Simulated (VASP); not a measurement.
# WSe2 in VASP: single point with PBEsol+D3(BJ)

Aim: the single point of WSe2 with PBEsol+D3(BJ).

Everything below comes from runs of VASP 6.6.1. Logs are shortened: lines on timing, memory, paths and dates and some standing lists are left out, and cuts for length are marked.

### 1 The cell of the first run

The cell holds a sheet with vacuum, 3 atoms: a = 3.240 Å, b = 3.240 Å, c = 30.520 Å, α = 90.00°, β = 90.00°, γ = 120.00°.

### 2 Single point, PBEsol+D3(BJ)

Contents of INCAR:

```
SYSTEM = WSe2
PREC = Accurate
ENCUT = 400
EDIFF = 1E-6
ISMEAR = 0
SIGMA = 0.03
LREAL = .FALSE.
LASPH = .TRUE.
NELM = 120
ALGO = Normal
ISIF = 2
LWAVE = .FALSE.
LCHARG = .FALSE.
LDIPOL = .TRUE.
IDIPOL = 3
DIPOL = 0.5 0.5 0.284
GGA = PS
IVDW = 12
NBANDS = 20
GGA_COMPAT = .FALSE.
NELMDL = -8
```

Contents of KPOINTS:

```
Automatic mesh
0
G
  12 12 1
  0 0 0
```

Contents of POSCAR:

```
WSe2
1.0
    3.2404360993      0.0000000000      0.0000000000
   -1.6202180496      2.8062999813      0.0000000000
    0.0000000000      0.0000000000     30.5199999966
Se W
2 1
Direct
    0.6666666667      0.3333333333      0.2293367428
    0.6666666667      0.3333333333      0.3394705967
    0.3333333333      0.6666666667      0.2844036698
```

Potentials or basis: VASP PAW PBE potentials, release 64 (Se, W_sv).

Run with:

```sh
> cat potpaw_PBE.64/Se/POTCAR potpaw_PBE.64/W_sv/POTCAR > POTCAR
> mpirun -np 1 vasp_std > vasp.out
```

OUTCAR:

```text
SYSTEM = WSe2
   PREC = Accurate
   ENCUT = 400
   EDIFF = 1E-6
   ISMEAR = 0
   LREAL = .FALSE.
   LASPH = .TRUE.
   NELM = 120
   ISIF = 2
   GGA = PS
   IVDW = 12
   NELMDL = -8
 IVDW          = 12

 ion  position               nearest neighbor table
   1  0.667  0.333  0.229-   3 2.51   3 2.51   3 2.51
   2  0.667  0.333  0.339-   3 2.51   3 2.51   3 2.51
   3  0.333  0.667  0.284-   2 2.51   2 2.51   2 2.51   1 2.51   1 2.51   1 2.51

  LATTYP: Found a hexagonal cell.
 ALAT       =     3.2404360993
 C/A-ratio  =     9.4184853709

  Lattice vectors:

 A1 = (   3.2404360993,   0.0000000000,   0.0000000000)
 A2 = (  -1.6202180496,   2.8062999813,   0.0000000000)
 A3 = (   0.0000000000,   0.0000000000,  30.5199999966)

Analysis of symmetry for initial positions (statically):
=====================================================================
 Subroutine PRICEL returns:
 Original cell was already a primitive cell.

 Routine SETGRP: Setting up the symmetry group for a
 hexagonal supercell.

 Subroutine GETGRP returns: Found 12 space group operations
 (whereof  6 operations were pure point group operations)
 out of a pool of 24 trial point group operations.

The static configuration has the point symmetry C_3v.
 The point group associated with its full space group is D_3h.

Analysis of symmetry for dynamics (positions and initial velocities):
=====================================================================
 Subroutine PRICEL returns:
 Original cell was already a primitive cell.

 Routine SETGRP: Setting up the symmetry group for a
 hexagonal supercell.

 Subroutine GETGRP returns: Found 12 space group operations
 (whereof  6 operations were pure point group operations)
 out of a pool of 24 trial point group operations.

The dynamic configuration has the point symmetry C_3v.
 The point group associated with its full space group is D_3h.

 Subroutine INISYM returns: Found 12 space group operations
 (whereof  6 operations are pure point group operations),
 and found     1 'primitive' translations

----------------------------------------------------------------------------------------

                                     Primitive cell

  volume of cell :     277.5378

  direct lattice vectors                    reciprocal lattice vectors
     3.240436099  0.000000000  0.000000000     0.308600438  0.178170546  0.000000000
    -1.620218050  2.806299981  0.000000000     0.000000000  0.356341092  0.000000000
     0.000000000  0.000000000 30.519999997     0.000000000  0.000000000  0.032765400

  length of vectors
     3.240436099  3.240436099 30.519999997     0.356341092  0.356341092  0.032765400

  position of ions in fractional coordinates (direct lattice)
     0.666666667  0.333333333  0.229336743
     0.666666667  0.333333333  0.339470597
     0.333333333  0.666666667  0.284403670

  ion indices of the primitive-cell ions
   primitive index   ion index
                 1           1
                 2           2
                 3           3

----------------------------------------------------------------------------------------

 KPOINTS: Automatic mesh

Automatic generation of k-mesh.
 Grid dimensions read from file:
 generate k-points for:   12   12    1

 Generating k-lattice:

  Cartesian coordinates                     Fractional coordinates (reciprocal lattice)
     0.025716703  0.014847546  0.000000000     0.083333333  0.000000000  0.000000000
     0.000000000  0.029695091  0.000000000     0.000000000  0.083333333  0.000000000
     0.000000000  0.000000000  0.032765400     0.000000000  0.000000000  1.000000000

  Length of vectors
     0.029695091  0.029695091  0.032765400

  Shift w.r.t. Gamma in fractional coordinates (k-lattice)
     0.000000000  0.000000000  0.000000000

 Subroutine IBZKPT returns following result:
 ===========================================

 Found     19 irreducible k-points:

 Following reciprocal coordinates:
            Coordinates               Weight
  0.000000  0.000000  0.000000      1.000000
  0.083333  0.000000  0.000000      6.000000
  0.166667 -0.000000  0.000000      6.000000
  0.250000  0.000000  0.000000      6.000000
  0.333333  0.000000  0.000000      6.000000
  0.416667  0.000000  0.000000      6.000000
[... 11 lines left out ...]
  0.333333  0.250000  0.000000     12.000000
  0.333333  0.333333  0.000000      2.000000
   k-points           NKPTS =     19   k-points in BZ     NKDIM =     19   number of bands    NBANDS=     20
   number of dos      NEDOS =    301   number of ions     NIONS =      3
   total plane-waves  NPLWV = 115200
   dimension x,y,z NGX =    24 NGY =   24 NGZ =  200
   dimension x,y,z NGXF=    48 NGYF=   48 NGZF=  400
   ions per type =               2   1
   NGX,Y,Z   is equivalent  to a cutoff of  12.31, 12.31, 10.89 a.u.
   NGXF,Y,Z  is equivalent  to a cutoff of  24.63, 24.63, 21.79 a.u.
 SYSTEM =  WSe2
   PREC   = accura    normal or accurate (medium, high low for compatibility)
   ISTART =      0    job   : 0-new  1-cont  2-samecut
   ICHARG =      2    charge: 1-file 2-atom 10-const
   ISPIN  =      1    spin polarized calculation?
   LNONCOLLINEAR =      F non collinear calculations
   LSORBIT =      F    spin-orbit coupling
   LASPH  =      T    aspherical Exc in radial PAW
   ENCUT  =  400.0 eV  29.40 Ry    5.42 a.u.   5.28  5.28 49.77*2*pi/ulx,y,z
   NELM   =    120;   NELMIN=  2; NELMDL= -8     # of ELM steps
   EDIFF  = 0.1E-05   stopping-criterion for ELM
   LREAL  =      F    real-space projection
   EDIFFG = 0.1E-04   stopping-criterion for IOM
   NSW    =      0    number of steps for IOM
   IBRION =     -1    ionic relax: 0-MD 1-quasi-New 2-CG
   NFREE  =      0    steps in history (QN), initial steepest desc. (CG)
   ISIF   =      2    stress and relaxation
   ISYM   =      2    0-nonsym 1-usesym 2-fastsym
   POTIM  = 0.5000    time-step for ionic-motion
   TEBEG  =    0.0;   TEEND  =   0.0 temperature during run
   PSTRESS=    0.0 pullay stress
   NELECT =      26.0000    total number of electrons
   NUPDOWN=      -1.0000    fix difference up-down
   EMIN   =  10.00;   EMAX   =-10.00  energy-range for DOS
   EFERMI =   0.00;   METHOD = LEGACY
   ISMEAR =     0;   SIGMA  =   0.03  broadening in eV -4-tet -1-fermi 0-gaus
   EFERMI_NEDOS =   21; number of points for ismear=-14 and -15
   IALGO  =     38    algorithm
   IMIX   =      4    mixing-type and parameters
     AMIX     =   0.40;   BMIX     =  1.00
     AMIX_MAG =   1.60;   BMIX_MAG =  1.00
  volume/ion in A,a.u.               =      92.51       624.31
  Fermi-wavevector in a.u.,A,eV,Ry     =   0.743519  1.405047  7.521574  0.552820
  Thomas-Fermi vector in A             =   1.838653
   LORBIT       =      0    0 simple, 1 ext, 2 COOP (PROOUT), +10 PAW based schemes
   GGA     = PS    functional components
   LHFCALC =     F    Hartree Fock is set to
   AEXX    =    0.0000 exact exchange contribution
   IVDW    =    12    specifies the selected vdW correction
   LEPSILON=     F    determine dielectric tensor
   LRPA    =     F    only Hartree local field effects (RPA)
 non-spin polarized calculation
 Gauss-broadening in eV      SIGMA  =   0.03
  energy-cutoff  :      400.00
  volume of cell :      277.54
 maximum number of plane-waves:      5075
 NGX is ok and might be reduce to    24

 dipolmoment           0.000000      0.000000     -0.000017 electrons x Angstroem

 number of electron      26.0000003 magnetization

 dipolmoment           0.000000      0.000000      0.000003 electrons x Angstroem

 Free energy of the ion-electron system (eV)
  ---------------------------------------------------
  ext. energy  EPLUGINS =         0.00000000
  ---------------------------------------------------
  free energy    TOTEN  =       -23.22463676 eV

  energy without entropy =      -23.22463676  energy(sigma->0) =      -23.22463676

 E-fermi :  -2.5107     XC(G=0):  -2.6920

 val. band max:       -2.7152756680   @ k =   0.3333   0.3333   0.0000
 cond. band min:      -1.0654882326   @ k =   0.1667   0.1667   0.0000
 fundamental gap:      1.6497874354
 Fermi energy:        -2.5107309080

 k-point     1 :       0.0000    0.0000    0.0000
  band No.  band energies     occupation
      1     -76.6227      2.00000
      2     -40.9117      2.00000
      3     -40.7296      2.00000
      4     -40.7296      2.00000
      5     -17.7165      2.00000
      6     -16.4163      2.00000
[... 12 lines left out ...]
     19       2.0777      0.00000
     20       2.4224      0.00000

 k-point     2 :       0.0833    0.0000    0.0000
  band No.  band energies     occupation
      1     -76.6219      2.00000
      2     -40.9081      2.00000
      3     -40.7485      2.00000
      4     -40.7340      2.00000
      5     -17.6041      2.00000
      6     -16.3590      2.00000
[... 12 lines left out ...]
     19       2.2207      0.00000
     20       2.5812      0.00000

 k-point     3 :       0.1667   -0.0000    0.0000
  band No.  band energies     occupation
      1     -76.6195      2.00000
      2     -40.8982      2.00000
      3     -40.7997      2.00000
      4     -40.7460      2.00000
      5     -17.2811      2.00000
      6     -16.1947      2.00000
[... 12 lines left out ...]
     19       2.6260      0.00000
     20       2.9893      0.00000

 k-point     4 :       0.2500    0.0000    0.0000
  band No.  band energies     occupation
      1     -76.6162      2.00000
      2     -40.8846      2.00000
      3     -40.8688      2.00000
      4     -40.7623      2.00000
      5     -16.7928      2.00000
      6     -15.9486      2.00000
[... 314 lines left out ...]
 k-point    18 :       0.3333    0.2500    0.0000
  band No.  band energies     occupation
      1     -76.6085      2.00000
      2     -40.9573      2.00000
      3     -40.8745      2.00000
      4     -40.8525      2.00000
      5     -15.2950      2.00000
      6     -15.2024      2.00000
[... 12 lines left out ...]
     19       4.5143      0.00000
     20       5.7747      0.00000

 k-point    19 :       0.3333    0.3333    0.0000
  band No.  band energies     occupation
      1     -76.6081      2.00000
      2     -40.9355      2.00000
      3     -40.9078      2.00000
      4     -40.8507      2.00000
      5     -15.1947      2.00000
      6     -15.1480      2.00000
[... 12 lines left out ...]
     19       3.9111      0.00000
     20       6.0070      0.00000

------------------------ aborting loop because EDIFF is reached ----------------------------------------

 vacuum level on the upper side and lower side of the slab       (xc-potential included)        -0.009        -0.009

 Edisp (eV)   -0.87573

 E8    (eV) :    -0.6110

  FORCE on cell =-STRESS in cart. coord.  units (eV):
  Direction    XX          YY          ZZ          XY          YZ          ZX
  --------------------------------------------------------------------------------------
  -------------------------------------------------------------------------------------
  Total       0.13026     0.13026     0.19110     0.00000    -0.00000     0.00000
  in kB       0.75198     0.75198     1.10318     0.00000    -0.00000     0.00000
  external pressure =        0.87 kB  Pullay stress =        0.00 kB

 VOLUME and BASIS-vectors are now :
 -----------------------------------------------------------------------------
  energy-cutoff  :      400.00
  volume of cell :      277.54
      direct lattice vectors                 reciprocal lattice vectors
     3.240436099  0.000000000  0.000000000     0.308600438  0.178170546  0.000000000
    -1.620218050  2.806299981  0.000000000     0.000000000  0.356341092  0.000000000
     0.000000000  0.000000000 30.519999997     0.000000000  0.000000000  0.032765400

 POSITION                                       TOTAL-FORCE (eV/Angst)
 -----------------------------------------------------------------------------------
      1.62022      0.93543      6.99936        -0.000000     -0.000000     -0.065515
      1.62022      0.93543     10.36064         0.000000     -0.000000      0.065515
     -0.00000      1.87087      8.68000        -0.000000      0.000000     -0.000000
 -----------------------------------------------------------------------------------
    total drift:                                0.000000     -0.000000      0.000180

  FREE ENERGIE OF THE ION-ELECTRON SYSTEM (eV)
  ---------------------------------------------------
  free  energy   TOTEN  =       -24.1003708496 eV

  energy  without entropy=      -24.1003708496  energy(sigma->0) =      -24.10037085

 vacuum level on the upper side and lower side of the slab         2.384         2.384
```

Run time: 4.8 min. Hardware: 1 thread of Intel Xeon 8481C, shared host; peak memory 0.36 GiB.

What came out:

```yaml
Free_energy: -24.1004 eV
Largest_force: 0.066 eV/Å
Band_gap_on_the_k_mesh: 1.65 eV (least direct gap 1.81 eV)
Dispersion_energy_per_atom: -0.292 eV
```

Forces on the atoms (eV/Å):
```
Se   0.000  0.000 -0.066
Se   0.000  0.000  0.066
W    0.000  0.000  0.000
```

Levels at points of the mesh, in eV from the valence-band top:
```tsv
k point	band 9	band 10	band 11	band 12	band 13	band 14	band 15	band 16	band 17	band 18
(0.00, 0.00, 0.00)	-2.29	-2.29	-1.10	-1.10	-0.52	3.15	3.15	3.33	3.33	4.44
(0.50, 0.00, 0.00)	-4.30	-2.99	-2.26	-1.05	-0.77	2.65	2.91	3.78	4.55	4.59
```

Caveat: the PAW data sets were made with another functional, which shifts forces and pressure a little; spin-orbit coupling is left out, which moves the levels of the heavy elements.
